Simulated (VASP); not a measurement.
# Ti (Fd-3m) in VASP: further runs

Ti is run at these levels: PBE; tasks: single point, relaxation of cell and atoms.

Everything below comes from runs of VASP 6.6.1. Logs are shortened: lines on timing, memory, paths and dates and some standing lists are left out, and cuts for length are marked.

## 1. The cell of the first run

Symmetry: Fd-3m, No. 227, cubic system. Conventional cell: a = 5.673 Å, b = 5.673 Å, c = 5.673 Å, α = 90.00°, β = 90.00°, γ = 90.00°. Ti (site symmetry -43m) has 4 Ti at 2.46 Å within 3.2 Å.

This isn't the form of Ti at room conditions, which is hcp.

## 2. Single point, PBE

The input, INCAR:

```
PREC = Accurate
ENCUT = 520
EDIFF = 1E-7
ISMEAR = 0
SIGMA = 0.1
LREAL = False
LASPH = True
NELM = 100
ALGO = Fast
ISIF = 2
LWAVE = False
LCHARG = True
GGA = PE
LELF = True
LVHAR = True
NBANDS = 19
```

The input, KPOINTS:

```
regular mesh
0
Gamma
  12 12 12
```

The input, POSCAR:

```
Ti
1.0
    0.0000000000      2.8365593518      2.8365593518
    2.8365593518      0.0000000000      2.8365593518
    2.8365593518      2.8365593518      0.0000000000
Ti
2
Direct
    0.5000000000      0.5000000000      0.5000000000
    0.7500000000      0.7500000000      0.7500000000
```

Potentials or basis: VASP PAW PBE potentials, release 64 (Ti_sv).

Started as:

```console
cat potpaw_PBE.64/Ti_sv/POTCAR > POTCAR
mpirun -np 1 vasp_std > vasp.out
```

OUTCAR:

```text
PREC = Accurate
   ENCUT = 520
   EDIFF = 1E-7
   ISMEAR = 0
   LREAL = False
   LASPH = True
   NELM = 100
   ISIF = 2
   GGA = PE

 ion  position               nearest neighbor table
   1  0.500  0.500  0.500-   2 2.46   2 2.46   2 2.46   2 2.46
   2  0.750  0.750  0.750-   1 2.46   1 2.46   1 2.46   1 2.46

  LATTYP: Found a face centered cubic cell.
 ALAT       =     5.6731187036

  Lattice vectors:

 A1 = (   0.0000000000,   2.8365593518,   2.8365593518)
 A2 = (   2.8365593518,   0.0000000000,   2.8365593518)
 A3 = (   2.8365593518,   2.8365593518,   0.0000000000)

Analysis of symmetry for initial positions (statically):
=====================================================================
 Subroutine PRICEL returns:
 Original cell was already a primitive cell.

 Routine SETGRP: Setting up the symmetry group for a
 face centered cubic supercell.

 Subroutine GETGRP returns: Found 48 space group operations
 (whereof 24 operations were pure point group operations)
 out of a pool of 48 trial point group operations.

The static configuration has the point symmetry T_d .
 The point group associated with its full space group is O_h .

Analysis of symmetry for dynamics (positions and initial velocities):
=====================================================================
 Subroutine PRICEL returns:
 Original cell was already a primitive cell.

 Routine SETGRP: Setting up the symmetry group for a
 face centered cubic supercell.

 Subroutine GETGRP returns: Found 48 space group operations
 (whereof 24 operations were pure point group operations)
 out of a pool of 48 trial point group operations.

The dynamic configuration has the point symmetry T_d .
 The point group associated with its full space group is O_h .

 Subroutine INISYM returns: Found 48 space group operations
 (whereof 24 operations are pure point group operations),
 and found     1 'primitive' translations

----------------------------------------------------------------------------------------

                                     Primitive cell

  volume of cell :      45.6463

  direct lattice vectors                    reciprocal lattice vectors
     0.000000000  2.836559352  2.836559352    -0.176269888  0.176269888  0.176269888
     2.836559352  0.000000000  2.836559352     0.176269888 -0.176269888  0.176269888
     2.836559352  2.836559352  0.000000000     0.176269888  0.176269888 -0.176269888

  length of vectors
     4.011500706  4.011500706  4.011500706     0.305308402  0.305308402  0.305308402

  position of ions in fractional coordinates (direct lattice)
     0.500000000  0.500000000  0.500000000
     0.750000000  0.750000000  0.750000000

  ion indices of the primitive-cell ions
   primitive index   ion index
                 1           1
                 2           2

----------------------------------------------------------------------------------------

 KPOINTS: regular mesh

Automatic generation of k-mesh.
 Grid dimensions read from file:
 generate k-points for:   12   12   12

 Generating k-lattice:

  Cartesian coordinates                     Fractional coordinates (reciprocal lattice)
    -0.014689157  0.014689157  0.014689157     0.083333333  0.000000000  0.000000000
     0.014689157 -0.014689157  0.014689157     0.000000000  0.083333333  0.000000000
     0.014689157  0.014689157 -0.014689157     0.000000000  0.000000000  0.083333333

  Length of vectors
     0.025442367  0.025442367  0.025442367

  Shift w.r.t. Gamma in fractional coordinates (k-lattice)
     0.000000000  0.000000000  0.000000000

 Subroutine IBZKPT returns following result:
 ===========================================

 Found     72 irreducible k-points:

 Following reciprocal coordinates:
            Coordinates               Weight
  0.000000  0.000000  0.000000      1.000000
  0.083333  0.000000  0.000000      8.000000
  0.166667  0.000000  0.000000      8.000000
  0.250000  0.000000  0.000000      8.000000
  0.333333  0.000000  0.000000      8.000000
  0.416667  0.000000  0.000000      8.000000
[... 16 lines left out ...]
  0.500000  0.166667  0.000000     24.000000
 -0.416667  0.166667  0.000000     24.000000
 [... further k-points ...]
   k-points           NKPTS =     72   k-points in BZ     NKDIM =     72   number of bands    NBANDS=     19
   number of dos      NEDOS =    301   number of ions     NIONS =      2
   total plane-waves  NPLWV =  27000
   dimension x,y,z NGX =    30 NGY =   30 NGZ =   30
   dimension x,y,z NGXF=    60 NGYF=   60 NGZF=   60
   ions per type =               2
   NGX,Y,Z   is equivalent  to a cutoff of  12.43, 12.43, 12.43 a.u.
   NGXF,Y,Z  is equivalent  to a cutoff of  24.87, 24.87, 24.87 a.u.
 SYSTEM =  unknown system
   PREC   = accura    normal or accurate (medium, high low for compatibility)
   ISTART =      0    job   : 0-new  1-cont  2-samecut
   ICHARG =      2    charge: 1-file 2-atom 10-const
   ISPIN  =      1    spin polarized calculation?
   LNONCOLLINEAR =      F non collinear calculations
   LSORBIT =      F    spin-orbit coupling
   LASPH  =      T    aspherical Exc in radial PAW
   ENCUT  =  520.0 eV  38.22 Ry    6.18 a.u.   7.46  7.46  7.46*2*pi/ulx,y,z
   NELM   =    100;   NELMIN=  2; NELMDL= -5     # of ELM steps
   EDIFF  = 0.1E-06   stopping-criterion for ELM
   LREAL  =      F    real-space projection
   EDIFFG = 0.1E-05   stopping-criterion for IOM
   NSW    =      0    number of steps for IOM
   IBRION =     -1    ionic relax: 0-MD 1-quasi-New 2-CG
   NFREE  =      0    steps in history (QN), initial steepest desc. (CG)
   ISIF   =      2    stress and relaxation
   ISYM   =      2    0-nonsym 1-usesym 2-fastsym
   POTIM  = 0.5000    time-step for ionic-motion
   TEBEG  =    0.0;   TEEND  =   0.0 temperature during run
   PSTRESS=    0.0 pullay stress
   NELECT =      24.0000    total number of electrons
   NUPDOWN=      -1.0000    fix difference up-down
   EMIN   =  10.00;   EMAX   =-10.00  energy-range for DOS
   EFERMI =   0.00;   METHOD = LEGACY
   ISMEAR =     0;   SIGMA  =   0.10  broadening in eV -4-tet -1-fermi 0-gaus
   EFERMI_NEDOS =   21; number of points for ismear=-14 and -15
   IALGO  =     68    algorithm
   IMIX   =      4    mixing-type and parameters
     AMIX     =   0.40;   BMIX     =  1.00
     AMIX_MAG =   1.60;   BMIX_MAG =  1.00
  volume/ion in A,a.u.               =      22.82       154.02
  Fermi-wavevector in a.u.,A,eV,Ry     =   1.321326  2.496944 23.754450  1.745903
  Thomas-Fermi vector in A             =   2.451088
   LORBIT       =      0    0 simple, 1 ext, 2 COOP (PROOUT), +10 PAW based schemes
   GGA     = PE    functional components
   LHFCALC =     F    Hartree Fock is set to
   AEXX    =    0.0000 exact exchange contribution
   IVDW    =     0    specifies the selected vdW correction
   LEPSILON=     F    determine dielectric tensor
   LRPA    =     F    only Hartree local field effects (RPA)
 non-spin polarized calculation
 RMM-DIIS sequential band-by-band and
 Gauss-broadening in eV      SIGMA  =   0.10
  energy-cutoff  :      520.00
  volume of cell :       45.65
 maximum number of plane-waves:      1248
 NGX is ok and might be reduce to    30
   NGX = 15   NGY = 15   NGZ = 15

 number of electron      24.0000004 magnetization

 Free energy of the ion-electron system (eV)
  ---------------------------------------------------
  ext. energy  EPLUGINS =         0.00000000
  ---------------------------------------------------
  free energy    TOTEN  =       -10.98549054 eV

  energy without entropy =      -10.94820096  energy(sigma->0) =      -10.96684575

 E-fermi :   5.3749     XC(G=0):  -9.9637

 val. band max:        5.3747049512   @ k =  -0.2500   0.5000   0.2500
 cond. band min:       5.3750916748   @ k =   0.4167   0.4167   0.0000
 fundamental gap:      0.0003867237
 Fermi energy:         5.3749213674

 k-point     1 :       0.0000    0.0000    0.0000
  band No.  band energies     occupation
      1     -51.3529      2.00000
      2     -50.8509      2.00000
      3     -27.8022      2.00000
      4     -27.8022      2.00000
      5     -27.8022      2.00000
      6     -27.0699      2.00000
[... 11 lines left out ...]
     18       9.2562      0.00000
     19       9.2562      0.00000

 k-point     2 :       0.0833    0.0000    0.0000
  band No.  band energies     occupation
      1     -51.3466      2.00000
      2     -50.8574      2.00000
      3     -27.8089      2.00000
      4     -27.8089      2.00000
      5     -27.8025      2.00000
      6     -27.0707      2.00000
[... 11 lines left out ...]
     18       9.2496      0.00000
     19       9.2496      0.00000

 k-point     3 :       0.1667    0.0000    0.0000
  band No.  band energies     occupation
      1     -51.3286      2.00000
      2     -50.8762      2.00000
      3     -27.8266      2.00000
      4     -27.8266      2.00000
      5     -27.8036      2.00000
      6     -27.0725      2.00000
[... 11 lines left out ...]
     18       9.2239      0.00000
     19       9.2239      0.00000

 k-point     4 :       0.2500    0.0000    0.0000
  band No.  band energies     occupation
      1     -51.3012      2.00000
      2     -50.9045      2.00000
      3     -27.8496      2.00000
      4     -27.8496      2.00000
      5     -27.8057      2.00000
      6     -27.0743      2.00000
[... 11 lines left out ...]
     18       9.1645      0.00000
     19       9.1645      0.00000

 k-point     5 :       0.3333    0.0000    0.0000
  band No.  band energies     occupation
      1     -51.2693      2.00000
      2     -50.9374      2.00000
      3     -27.8713      2.00000
      4     -27.8713      2.00000
      5     -27.8085      2.00000
      6     -27.0753      2.00000
[... 11 lines left out ...]
     18       9.0570      0.00000
     19       9.0570      0.00000

 k-point     6 :       0.4167    0.0000    0.0000
  band No.  band energies     occupation
      1     -51.2411      2.00000
      2     -50.9663      2.00000
      3     -27.8865      2.00000
      4     -27.8865      2.00000
      5     -27.8110      2.00000
      6     -27.0755      2.00000
[... 11 lines left out ...]
     18       8.9119      0.00000
     19       8.9166      0.00000

 k-point     7 :       0.5000    0.0000    0.0000
  band No.  band energies     occupation
      1     -51.2292      2.00000
      2     -50.9785      2.00000
      3     -27.8920      2.00000
      4     -27.8920      2.00000
      5     -27.8120      2.00000
      6     -27.0755      2.00000
[... 11 lines left out ...]
     18       8.8260      0.00000
     19       8.8273      0.00000

 k-point     8 :       0.0833    0.0833    0.0000
  band No.  band energies     occupation
      1     -51.3445      2.00000
      2     -50.8597      2.00000
      3     -27.8170      2.00000
      4     -27.8170      2.00000
      5     -27.7901      2.00000
      6     -27.0835      2.00000
[... 256 lines left out ...]
 k-point    20 :       0.2500    0.1667    0.0000
  band No.  band energies     occupation
      1     -51.2986      2.00000
      2     -50.9072      2.00000
      3     -27.8799      2.00000
      4     -27.8783      2.00000
      5     -27.7338      2.00000
      6     -27.1459      2.00000
[... 11 lines left out ...]
     18       8.7744      0.00000
     19       9.4011      0.00000

 k-point    21 :       0.3333    0.1667    0.0000
  band No.  band energies     occupation
      1     -51.2693      2.00000
      2     -50.9374      2.00000
      3     -27.9087      2.00000
      4     -27.8993      2.00000
      5     -27.7164      2.00000
      6     -27.1644      2.00000
[... 11 lines left out ...]
     18       8.6249      0.00000
     19       9.3655      0.00000

 k-point    22 :       0.4167    0.1667    0.0000
  band No.  band energies     occupation
      1     -51.2373      2.00000
      2     -50.9702      2.00000
      3     -27.9363      2.00000
      4     -27.9131      2.00000
      5     -27.7034      2.00000
      6     -27.1774      2.00000
[... 11 lines left out ...]
     18       8.5767      0.00000
     19       9.2516      0.00000

 k-point    23 :       0.5000    0.1667    0.0000
  band No.  band energies     occupation
      1     -51.2126      2.00000
      2     -50.9954      2.00000
      3     -27.9563      2.00000
      4     -27.9165      2.00000
      5     -27.6978      2.00000
      6     -27.1825      2.00000
[... 11 lines left out ...]
     18       8.7935      0.00000
     19       9.0208      0.00000

 k-point    24 :      -0.4167    0.1667    0.0000
  band No.  band energies     occupation
      1     -51.2090      2.00000
      2     -50.9991      2.00000
      3     -27.9638      2.00000
      4     -27.9090      2.00000
      5     -27.7021      2.00000
      6     -27.1774      2.00000
[... 11 lines left out ...]
     18       8.6856      0.00000
     19       9.1241      0.00000

 [... further k-points ...]

------------------------ aborting loop because EDIFF is reached ----------------------------------------

  FORCE on cell =-STRESS in cart. coord.  units (eV):
  Direction    XX          YY          ZZ          XY          YZ          ZX
  --------------------------------------------------------------------------------------
  -------------------------------------------------------------------------------------
  Total        0.0145546      0.0145546      0.0145546      0.0000000     -0.0000000      0.0000000
  in kB        0.5108626      0.5108626      0.5108626      0.0000000     -0.0000000      0.0000000
  external PRESSURE =       0.5108626 kB  Pullay stress =       0.0000000 kB

 VOLUME and BASIS-vectors are now :
 -----------------------------------------------------------------------------
  energy-cutoff  :      520.00
  volume of cell :       45.65
      direct lattice vectors                 reciprocal lattice vectors
     0.000000000  2.836559352  2.836559352    -0.176269888  0.176269888  0.176269888
     2.836559352  0.000000000  2.836559352     0.176269888 -0.176269888  0.176269888
     2.836559352  2.836559352  0.000000000     0.176269888  0.176269888 -0.176269888

 POSITION                                       TOTAL-FORCE (eV/Angst)
 -----------------------------------------------------------------------------------
      2.83656      2.83656      2.83656        -0.000000     -0.000000     -0.000000
      4.25484      4.25484      4.25484         0.000000      0.000000      0.000000
 -----------------------------------------------------------------------------------
    total drift:                                0.000000     -0.000000     -0.000000

  FREE ENERGIE OF THE ION-ELECTRON SYSTEM (eV)
  ---------------------------------------------------
  free  energy   TOTEN  =       -10.9854905377 eV

  energy  without entropy=      -10.9482009584  energy(sigma->0) =      -10.96684575
```

It took 2 min on 1 thread of Intel Xeon Platinum 8488C (Sapphire Rapids), shared host; peak memory 0.19 GiB.

Results:

| Item | Value |
| --- | --- |
| Free energy | -10.9855 eV |
| Pressure | 0.1 GPa |
| Band gap on the k mesh | zero (bands 12 and 13 overlap by 0.19 eV) |

## 3. Relaxation of cell and atoms, PBE

The input, INCAR:

```
PREC = Accurate
ENCUT = 600
EDIFF = 1E-6
ISMEAR = 0
SIGMA = 0.1
LREAL = False
LASPH = True
NELM = 60
ALGO = Normal
ISIF = 3
LWAVE = False
LCHARG = False
GGA = PE
IBRION = 2
NSW = 80
EDIFFG = -0.01
```

KPOINTS is that of step 2.

POSCAR is that of step 2.

Potentials or basis: VASP PAW PBE potentials, release 64 (Ti_sv).

Started as:

```console
cat potpaw_PBE.64/Ti_sv/POTCAR > POTCAR
mpirun -np 1 vasp_std > vasp.out
```

It took 24 s on 1 thread of Intel Xeon Platinum 8488C (Sapphire Rapids), shared host; peak memory 0.2 GiB.

It converged, with:

| Quantity | Value |
| --- | --- |
| Free energy | -10.9849 eV |
| Pressure after relaxing | 0.1 GPa |
| Band gap on the k mesh | zero (bands 12 and 13 overlap by 0.19 eV) |

Final structure:
```xyz
2
Lattice="0.0000 2.8366 2.8366 2.8366 0.0000 2.8366 2.8366 2.8366 0.0000" Properties=species:S:1:pos:R:3 pbc="T T T"
Ti    2.8366    2.8366    2.8366
Ti    4.2548    4.2548    4.2548
```

Levels at points of the mesh, in eV from the Fermi level:
```csv
k point,band 10,band 11,band 12,band 13,band 14,band 15
"(0.00, 0.00, 0.00)",-0.61,-0.61,-0.14,-0.14,-0.14,1.69
"(0.50, 0.00, 0.00)",-1.35,-0.59,-0.59,-0.11,-0.11,0.43
"(0.50, 0.50, 0.00)",-1.76,-0.01,-0.01,0.17,0.17,1.54
```

Caveat: the relaxation stopped at its first step, so nothing moved.

(Part 1 of 2 ends here.)
